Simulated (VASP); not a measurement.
# Be2CCl (a cell with a defect) in VASP: single point with r2SCAN

Aim: the single point of Be2CCl (a cell with a defect) with r2SCAN.

Everything below comes from runs of VASP 6.6.1. Logs are shortened: lines on timing, memory, paths and dates and some standing lists are left out, and cuts for length are marked.

### 1 The cell of the first run

The cell holds a defect, 4 atoms: a = 3.841 Å, b = 3.909 Å, c = 3.923 Å, α = 59.57°, β = 58.63°, γ = 58.77°.

### 2 Single point, r2SCAN

The input, POSCAR:

```
Be2CCl
1.0
    0.0803310000      2.7210210000      2.7102770000
    2.7619780000      0.0246340000      2.7659740000
    2.7662370000      2.7809780000      0.0203750000
Be C Cl
2 1 1
Direct
    0.2667130000      0.1998050000      0.2256390000
    0.7277410000      0.7351880000      0.7954320000
    0.9670830000      0.0338040000      0.9385510000
    0.6324730000      0.4204820000      0.3630060000
```

The input, INCAR.step1:

```
PREC     = Accurate       # precision mode
ENCUT    = 580            # plane-wave cutoff, eV
ISMEAR   = -1             # smearing method
SIGMA    = 0.058          # smearing width, eV
LREAL    = False          # projectors in reciprocal space
LASPH    = True           # aspherical terms in the spheres
NELM     = 120            # most SCF steps
NBANDS   = 16             # bands
GGA      = PE             # functional
ALGO     = Normal         # electronic algorithm
EDIFF    = 1E-5           # SCF threshold, eV
LWAVE    = True           # write WAVECAR
LCHARG   = False          # write CHGCAR
GGA_COMPAT= False
```

The input, INCAR.step2:

```
PREC     = Accurate       # precision mode
ENCUT    = 580            # plane-wave cutoff, eV
EDIFF    = 1E-6           # SCF threshold, eV
ISMEAR   = -1             # smearing method
SIGMA    = 0.058          # smearing width, eV
LREAL    = False          # projectors in reciprocal space
LASPH    = True           # aspherical terms in the spheres
NELM     = 120            # most SCF steps
ALGO     = Normal         # electronic algorithm
ISIF     = 2              # what is computed and relaxed
LWAVE    = False          # write WAVECAR
LCHARG   = False          # write CHGCAR
METAGGA  = R2SCAN         # meta-GGA
LMIXTAU  = True         
NBANDS   = 16             # bands
ISTART   = 1            
GGA_COMPAT= False
```

The input, KPOINTS:

```
Automatic mesh
0
Gamma
  6 6 6
  0.5 0.5 0
```

Potentials or basis: VASP PAW PBE potentials, release 64 (Be, C, Cl).

Command:

```bash
$ cat potpaw_PBE.64/Be/POTCAR potpaw_PBE.64/C/POTCAR potpaw_PBE.64/Cl/POTCAR > POTCAR
$ cp INCAR.step1 INCAR
$ mpirun -np 1 vasp_std > vasp.out
$ cp INCAR.step2 INCAR
$ mpirun -np 1 vasp_std > vasp.out
```

OUTCAR:

```text
PREC = Accurate
   ENCUT = 580
   EDIFF = 1E-6
   ISMEAR = -1
   LREAL = False
   LASPH = True
   NELM = 120
   ISIF = 2
   METAGGA = R2SCAN
   ISTART = 1

 ion  position               nearest neighbor table
   1  0.267  0.200  0.226-   4 1.97   3 2.17   4 2.35   4 2.50
   2  0.728  0.735  0.795-   4 1.86   3 2.20   4 2.28
   3  0.967  0.034  0.939-   1 2.17   2 2.20   4 2.24
   4  0.632  0.420  0.363-   2 1.86   1 1.97   3 2.24   2 2.28   1 2.35   1 2.50

  LATTYP: Found a triclinic cell.
 ALAT       =     6.6867937138
 B/A-ratio  =     0.5685451536
 C/A-ratio  =     0.5845747837
 COS(alpha) =     0.0013666016
 COS(beta)  =     0.2882714482
 COS(gamma) =     0.8660138276

  Lattice vectors:

 A1 = (   2.6901650000,   2.8163010000,  -5.4355010000)
 A2 = (   2.6859060000,   0.0599570000,  -2.6899020000)
 A3 = (  -2.7619780000,  -0.0246340000,  -2.7659740000)

Analysis of symmetry for initial positions (statically):
=====================================================================
 Subroutine PRICEL returns:
 Original cell was already a primitive cell.

 Routine SETGRP: Setting up the symmetry group for a
 triclinic supercell.

 Subroutine GETGRP returns: Found  1 space group operations
 (whereof  1 operations were pure point group operations)
 out of a pool of  2 trial point group operations.

The static configuration has the point symmetry C_1 .

Analysis of symmetry for dynamics (positions and initial velocities):
=====================================================================
 Subroutine PRICEL returns:
 Original cell was already a primitive cell.

 Routine SETGRP: Setting up the symmetry group for a
 triclinic supercell.

 Subroutine GETGRP returns: Found  1 space group operations
 (whereof  1 operations were pure point group operations)
 out of a pool of  2 trial point group operations.

The dynamic configuration has the point symmetry C_1 .

 Subroutine INISYM returns: Found  1 space group operations
 (whereof  1 operations are pure point group operations),
 and found     1 'primitive' translations

----------------------------------------------------------------------------------------

                                     Primitive cell

  volume of cell :      40.6814

[... 85 lines left out ...]
   ICHARG =      0    charge: 1-file 2-atom 10-const
   ISPIN  =      1    spin polarized calculation?
   LNONCOLLINEAR =      F non collinear calculations
   LSORBIT =      F    spin-orbit coupling
   LASPH  =      T    aspherical Exc in radial PAW
   ENCUT  =  580.0 eV  42.63 Ry    6.53 a.u.   7.54  7.68  7.70*2*pi/ulx,y,z
   NELM   =    120;   NELMIN=  2; NELMDL=  0     # of ELM steps
   EDIFF  = 0.1E-05   stopping-criterion for ELM
   LREAL  =      F    real-space projection
   EDIFFG = 0.1E-04   stopping-criterion for IOM
   NSW    =      0    number of steps for IOM
   IBRION =     -1    ionic relax: 0-MD 1-quasi-New 2-CG
   NFREE  =      0    steps in history (QN), initial steepest desc. (CG)
   ISIF   =      2    stress and relaxation
   ISYM   =      2    0-nonsym 1-usesym 2-fastsym
   POTIM  = 0.5000    time-step for ionic-motion
   TEBEG  =    0.0;   TEEND  =   0.0 temperature during run
   PSTRESS=    0.0 pullay stress
   NELECT =      15.0000    total number of electrons
   NUPDOWN=      -1.0000    fix difference up-down
   EMIN   =  10.00;   EMAX   =-10.00  energy-range for DOS
   EFERMI =   0.00;   METHOD = LEGACY
   ISMEAR =    -1;   SIGMA  =   0.06  broadening in eV -4-tet -1-fermi 0-gaus
   EFERMI_NEDOS =   21; number of points for ismear=-14 and -15
   IALGO  =     38    algorithm
   IMIX   =      4    mixing-type and parameters
     AMIX     =   0.40;   BMIX     =  1.00
     AMIX_MAG =   1.60;   BMIX_MAG =  1.00
  volume/ion in A,a.u.               =      10.17        68.63
  Fermi-wavevector in a.u.,A,eV,Ry     =   1.173924  2.218394 18.750152  1.378097
  Thomas-Fermi vector in A             =   2.310329
   LORBIT       =      0    0 simple, 1 ext, 2 COOP (PROOUT), +10 PAW based schemes
   METAGGA = R2SCAN    functional components
   LHFCALC =     F    Hartree Fock is set to
   AEXX    =    0.0000 exact exchange contribution
   IVDW    =     0    specifies the selected vdW correction
   LEPSILON=     F    determine dielectric tensor
   LRPA    =     F    only Hartree local field effects (RPA)
 non-spin polarized calculation
  energy-cutoff  :      580.00
  volume of cell :       40.68
 maximum number of plane-waves:      1305
 NGX is ok and might be reduce to    30
   NGX = 15   NGY = 15   NGZ = 15

 number of electron      14.9999999 magnetization

 Free energy of the ion-electron system (eV)
  ---------------------------------------------------
  ext. energy  EPLUGINS =         0.00000000
  ---------------------------------------------------
  free energy    TOTEN  =       -18.31437968 eV

  energy without entropy =      -18.29612375  energy(sigma->0) =      -18.30525171

 E-fermi :   7.4280     XC(G=0): -11.4940

 val. band max:        7.4158453442   @ k =   0.2500   0.0833   0.1667
 cond. band min:       7.4441666684   @ k =  -0.0833  -0.2500   0.1667
 fundamental gap:      0.0283213241
 Fermi energy:         7.4280362704

 k-point     1 :       0.0833    0.0833   -0.0000
  band No.  band energies     occupation
      1     -13.0731      2.00000
      2      -2.5674      2.00000
      3      -0.5119      2.00000
      4       0.0421      2.00000
      5       0.8998      2.00000
      6       5.3789      2.00000
[... 433 lines left out ...]
      3      -0.7891      2.00000
      4      -0.1173      2.00000
      5       1.2814      2.00000
      6       5.2769      2.00000
[... 8 lines left out ...]
     15      17.0875      0.00000
     16      18.9596      0.00000

 [... further k-points ...]
[... 5 lines left out ...]
  --------------------------------------------------------------------------------------
  -------------------------------------------------------------------------------------
  Total        1.9934861      3.5690727      1.3344939      2.5965872     -3.1618748     -0.1755116
  in kB       78.5105186    140.5626828     52.5570810    102.2627690   -124.5257905     -6.9122667
  external PRESSURE =      90.5434275 kB  Pullay stress =       0.0000000 kB

 VOLUME and BASIS-vectors are now :
 -----------------------------------------------------------------------------
  energy-cutoff  :      580.00
  volume of cell :       40.68
      direct lattice vectors                 reciprocal lattice vectors
     0.080331000  2.721021000  2.710277000    -0.189069452  0.186696216  0.187133572
     2.761978000  0.024634000  2.765974000     0.183911543 -0.184252039  0.179531416
     2.766237000  2.780978000  0.020375000     0.183364080  0.178546735 -0.184689327

 POSITION                                       TOTAL-FORCE (eV/Angst)
 -----------------------------------------------------------------------------------
      1.19745      1.35815      1.28012        -0.039370      1.233653      0.225712
      4.28939      4.21039      4.02210        -0.362212     -1.080151      0.363901
      2.76731      5.24238      2.73369        -1.508547     -0.683978      0.774205
      2.21633      2.74084      2.88462         1.910129      0.530476     -1.363819
 -----------------------------------------------------------------------------------
    total drift:                               -0.000985      0.000192      0.000318

  FREE ENERGIE OF THE ION-ELECTRON SYSTEM (eV)
  ---------------------------------------------------
  free  energy   TOTEN  =       -18.3143796755 eV

  energy  without entropy=      -18.2961237503  energy(sigma->0) =      -18.30525171
```

It took 9.7 min on 1 thread of AMD EPYC, shared host; peak memory 0.2 GiB.

What came out:

| Item | Value |
| --- | --- |
| Free energy | -18.3144 eV |
| Pressure | 9.1 GPa |
| Largest force | 2.406 eV/Å |

Forces in eV/Å, atoms in the order of the input:
```
Be  -0.039  1.234  0.226
Be  -0.362 -1.080  0.364
C   -1.509 -0.684  0.774
Cl   1.910  0.530 -1.364
```

Levels at points of the mesh, in eV from the Fermi level:
```
           k point  band 5  band 6  band 7  band 8  band 9  band 10  band 11  band 12
(0.08, 0.08, 0.00)   -6.53   -2.05   -1.14    0.09    1.41     2.13     2.95     3.57
```

Caveat: the PAW data sets were made with another functional, which shifts forces and pressure a little; an odd number of electrons without spin polarisation forces a metal; a magnetic or distorted state may lie lower.
